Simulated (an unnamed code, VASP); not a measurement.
# CaF2 in VASP and in the unnamed code

```xyz
3
Lattice="0.0000 2.4334 3.4408 2.4334 0.0000 3.4408 2.4334 2.4334 0.0000" Properties=species:S:1:pos:R:3 pbc="T T T"
Ca    0.0000    0.0000    0.0000
F     1.2167    1.2167    1.7204
F     3.6501    3.6501    5.1612
```

Alike in both runs: task single point; functional PBEsol; k mesh 8 × 8 × 8; occupations gaussian, width 0.05 eV; no spin polarisation.

```csv
,VASP,unnamed code
version,VASP 6.6.1,unnamed code
potentials or method,"VASP PAW PBE potentials, release 64 (Ca_sv, F)","scalar-relativistic, plane waves, PAW"
plane-wave cutoff (eV),600,420
valence electrons in the cell,24,24
```

|  | VASP | unnamed code | unnamed code less VASP |
| --- | --- | --- | --- |
| gap on the k mesh at the Fermi level (eV) | 3.68 | 3.70 | +0.017 |
| least direct gap on the mesh (eV) | 4.01 | 4.02 | +0.016 |
| pressure (GPa) | -1.7 | -1.8 | -0.11 |
| traceless stress, the component that is largest in VASP (GPa) | -34.72 | -34.87 | -0.147 |

VASP's potentials were made for PBE, not for PBEsol. With one functional, cell and mesh, what is left measures potentials, basis and numerics.

How long it took:

|  | VASP | unnamed code |
| --- | --- | --- |
| wall time | not given | 1.9 s |
| run on | 1 core | 1 thread |
| processor | Intel Xeon Platinum 8259CL (Skylake/Cascade Lake) | not recorded |
| launch command | `mpirun -np 1 vasp_std > vasp.out` | `dft run input.yaml --threads 1 --pin off --max-ram 1228MiB --backend cpu --events-out ev --progress --plain --runs-dir out` |

Each run was timed once on a host shared with other jobs, which can slow it. A time includes anything else that the run computed. The unnamed code was a development build. These times show the scale of the cost.
